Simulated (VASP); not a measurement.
# Hf3N2 (R-3m) in VASP: single point with r2SCAN

Aim: the single point of Hf3N2 with r2SCAN.

Everything below comes from runs of VASP 6.6.1. Logs are shortened: lines on timing, memory, paths and dates and some standing lists are left out, and cuts for length are marked.

### Step 1. The cell of the first run

The structure is trigonal, space group R-3m (No. 166). Conventional cell: a = 3.199 Å, b = 3.199 Å, c = 23.265 Å, α = 90.00°, β = 90.00°, γ = 120.00°. Hf (site symmetry 3m) has 3 N at 2.29 Å and 12 Hf at 3.12 to 3.21 Å within 3.3 Å. Within 3.0 Å of Hf (site symmetry -3m) lie 6 N at 2.24 Å. N (site symmetry 3m) has 6 Hf at 2.24 to 2.29 Å within 3.0 Å.

### Step 2. Single point, r2SCAN

POSCAR

```
Hf3N2
1.0
    1.5994260774      0.9234290764      7.7548432223
   -1.5994260774      0.9234290764      7.7548432223
    0.0000000000     -1.8468581527      7.7548432223
Hf N
3 2
Direct
    0.7794186600      0.7794186600      0.7794186600
    0.2205813400      0.2205813400      0.2205813400
    0.0000000000      0.0000000000      0.0000000000
    0.6119155300      0.6119155300      0.6119155300
    0.3880844700      0.3880844700      0.3880844700
```

INCAR.step1

```
  ALGO = Normal
  EDIFF = 1E-4
  ENCUT = 520
  GGA = PE
  ISMEAR = -1
  LASPH = T
  LCHARG = F
  LREAL = F
  LWAVE = T
  NBANDS = 28
  NELM = 60
  PREC = Accurate
  SIGMA = 0.05
```

INCAR.step2

```
  ALGO = Normal
  EDIFF = 1E-6
  ENCUT = 520
  ISIF = 2
  ISMEAR = -1
  ISTART = 1
  LASPH = T
  LCHARG = T
  LELF = T
  LMIXTAU = T
  LREAL = F
  LVHAR = T
  LWAVE = F
  METAGGA = R2SCAN
  NBANDS = 28
  NELM = 60
  PREC = Accurate
  SIGMA = 0.05
```

KPOINTS

```
k-points
0
Gamma
  12 12 12
```

Potentials or basis: VASP PAW PBE potentials, release 64 (Hf_pv, N).

Command:

```console
cat potpaw_PBE.64/Hf_pv/POTCAR potpaw_PBE.64/N/POTCAR > POTCAR
cp INCAR.step1 INCAR
mpirun -np 1 vasp_std > vasp.out
cp INCAR.step2 INCAR
mpirun -np 1 vasp_std > vasp.out
```

OUTCAR:

```text
EDIFF = 1E-6
   ENCUT = 520
   ISIF = 2
   ISMEAR = -1
   ISTART = 1
   LASPH = T
   LREAL = F
   METAGGA = R2SCAN
   NELM = 60
   PREC = Accurate

 ion  position               nearest neighbor table
   1  0.779  0.779  0.779-   5 2.29   5 2.29   5 2.29   2 3.12   2 3.12   2 3.12   3 3.21   3 3.21
                             3 3.21
   2  0.221  0.221  0.221-   4 2.29   4 2.29   4 2.29   1 3.12   1 3.12   1 3.12   3 3.21   3 3.21
                             3 3.21
   3  0.000  0.000  0.000-   4 2.24   4 2.24   5 2.24   5 2.24   4 2.24   5 2.24   2 3.21   1 3.21
                             2 3.21   1 3.21   2 3.21   1 3.21
   4  0.612  0.612  0.612-   3 2.24   3 2.24   3 2.24   2 2.29   2 2.29   2 2.29
   5  0.388  0.388  0.388-   3 2.24   3 2.24   3 2.24   1 2.29   1 2.29   1 2.29

  LATTYP: Found a trigonal (rhomboedric) cell.
 ALAT       =     7.9717299527
 COS(alpha) =     0.9194893776

  Lattice vectors:

 A1 = (   1.5994260774,   0.9234290764,   7.7548432223)
 A2 = (  -1.5994260774,   0.9234290764,   7.7548432223)
 A3 = (   0.0000000000,  -1.8468581527,   7.7548432223)

Analysis of symmetry for initial positions (statically):
=====================================================================
 Subroutine PRICEL returns:
 Original cell was already a primitive cell.

 Routine SETGRP: Setting up the symmetry group for a
 trigonal (rhombohedral) supercell.

 Subroutine GETGRP returns: Found 12 space group operations
 (whereof 12 operations were pure point group operations)
 out of a pool of 12 trial point group operations.

The static configuration has the point symmetry D_3d.

Analysis of symmetry for dynamics (positions and initial velocities):
=====================================================================
 Subroutine PRICEL returns:
 Original cell was already a primitive cell.

 Routine SETGRP: Setting up the symmetry group for a
 trigonal (rhombohedral) supercell.

 Subroutine GETGRP returns: Found 12 space group operations
 (whereof 12 operations were pure point group operations)
 out of a pool of 12 trial point group operations.

The dynamic configuration has the point symmetry D_3d.

 Subroutine INISYM returns: Found 12 space group operations
 (whereof 12 operations are pure point group operations),
 and found     1 'primitive' translations

----------------------------------------------------------------------------------------

                                     Primitive cell
[... 97 lines left out ...]
   EDIFF  = 0.1E-05   stopping-criterion for ELM
   LREAL  =      F    real-space projection
   EDIFFG = 0.1E-04   stopping-criterion for IOM
   NSW    =      0    number of steps for IOM
   IBRION =     -1    ionic relax: 0-MD 1-quasi-New 2-CG
   NFREE  =      0    steps in history (QN), initial steepest desc. (CG)
   ISIF   =      2    stress and relaxation
   ISYM   =      2    0-nonsym 1-usesym 2-fastsym
   POTIM  = 0.5000    time-step for ionic-motion
   TEBEG  =    0.0;   TEEND  =   0.0 temperature during run
   PSTRESS=    0.0 pullay stress
   NELECT =      40.0000    total number of electrons
   NUPDOWN=      -1.0000    fix difference up-down
   EMIN   =  10.00;   EMAX   =-10.00  energy-range for DOS
   EFERMI =   0.00;   METHOD = LEGACY
   ISMEAR =    -1;   SIGMA  =   0.05  broadening in eV -4-tet -1-fermi 0-gaus
   EFERMI_NEDOS =   21; number of points for ismear=-14 and -15
   IALGO  =     38    algorithm
   IMIX   =      4    mixing-type and parameters
     AMIX     =   0.40;   BMIX     =  1.00
     AMIX_MAG =   1.60;   BMIX_MAG =  1.00
  volume/ion in A,a.u.               =      13.74        92.75
  Fermi-wavevector in a.u.,A,eV,Ry     =   1.366881  2.583031 25.420646  1.868365
  Thomas-Fermi vector in A             =   2.492983
   LORBIT       =      0    0 simple, 1 ext, 2 COOP (PROOUT), +10 PAW based schemes
   METAGGA = R2SCAN    functional components
   LHFCALC =     F    Hartree Fock is set to
   AEXX    =    0.0000 exact exchange contribution
   IVDW    =     0    specifies the selected vdW correction
   LEPSILON=     F    determine dielectric tensor
   LRPA    =     F    only Hartree local field effects (RPA)
 non-spin polarized calculation
  energy-cutoff  :      520.00
  volume of cell :       68.72
 maximum number of plane-waves:      1869
   NGX = 29   NGY = 29   NGZ = 29

 number of electron      40.0000000 magnetization

 Free energy of the ion-electron system (eV)
  ---------------------------------------------------
  ext. energy  EPLUGINS =         0.00000000
  ---------------------------------------------------
  free energy    TOTEN  =      -162.13950891 eV

  energy without entropy =     -162.12966042  energy(sigma->0) =     -162.13458467

 E-fermi :   6.7504     XC(G=0): -13.0988

 val. band max:        6.7408126932   @ k =   0.3333   0.1667   0.1667
 cond. band min:       6.7573733514   @ k =   0.5000   0.4167   0.3333
 fundamental gap:      0.0165606582
 Fermi energy:         6.7504364539

 k-point     1 :       0.0000    0.0000    0.0000
  band No.  band energies     occupation
      1     -26.1686      2.00000
      2     -25.6708      2.00000
      3     -25.6708      2.00000
      4     -25.2410      2.00000
      5     -24.7014      2.00000
      6     -24.6145      2.00000
[... 733 lines left out ...]
     27      12.0029      0.00000
     28      12.7979      0.00000

 [... further k-points ...]

------------------------ aborting loop because EDIFF is reached ----------------------------------------

  FORCE on cell =-STRESS in cart. coord.  units (eV):
  Direction    XX          YY          ZZ          XY          YZ          ZX
  --------------------------------------------------------------------------------------
  -------------------------------------------------------------------------------------
  Total        0.0711075      0.0711075     -0.0369342      0.0000000     -0.0000000      0.0000000
  in kB        1.6578080      1.6578080     -0.8610879      0.0000000     -0.0000000      0.0000000
  external PRESSURE =       0.8181760 kB  Pullay stress =       0.0000000 kB

 VOLUME and BASIS-vectors are now :
 -----------------------------------------------------------------------------
  energy-cutoff  :      520.00
  volume of cell :       68.72
      direct lattice vectors                 reciprocal lattice vectors
     1.599426077  0.923429076  7.754843222     0.312612134  0.180486700  0.042983891
    -1.599426077  0.923429076  7.754843222    -0.312612134  0.180486700  0.042983891
     0.000000000 -1.846858153  7.754843222     0.000000000 -0.360973400  0.042983891

 POSITION                                       TOTAL-FORCE (eV/Angst)
 -----------------------------------------------------------------------------------
      0.00000      0.00000     18.13281         0.000000      0.000000      0.057601
      0.00000      0.00000      5.13172         0.000000     -0.000000     -0.057601
      0.00000      0.00000      0.00000         0.000000     -0.000000      0.000000
      0.00000      0.00000     14.23593         0.000000      0.000000      0.072581
      0.00000      0.00000      9.02860         0.000000     -0.000000     -0.072581
 -----------------------------------------------------------------------------------
    total drift:                                0.000000     -0.000000     -0.000000

  FREE ENERGIE OF THE ION-ELECTRON SYSTEM (eV)
  ---------------------------------------------------
  free  energy   TOTEN  =      -162.1395089146 eV

  energy  without entropy=     -162.1296604249  energy(sigma->0) =     -162.13458467
```

It took 1.8 h on 1 thread of Intel Xeon 8259CL, shared host; peak memory 0.76 GiB.

What came out:

```
Free energy            : -162.1395 eV
Pressure               : 0.1 GPa
Largest force          : 0.073 eV/Å
Band gap on the k mesh : zero (bands 20 and 21 overlap by 1.30 eV)
```

Forces in eV/Å, atoms in the order of the input:
```
Hf   0.000  0.000  0.058
Hf   0.000  0.000 -0.058
Hf   0.000  0.000  0.000
N    0.000  0.000  0.073
N    0.000  0.000 -0.073
```

Stress tensor (GPa, compression positive):
```
 0.17  0.00  0.00
 0.00  0.17  0.00
 0.00  0.00 -0.09
```

Caveat: the PAW data sets were made with another functional, which shifts forces and pressure a little; spin-orbit coupling is left out, which moves the levels of the heavy elements.
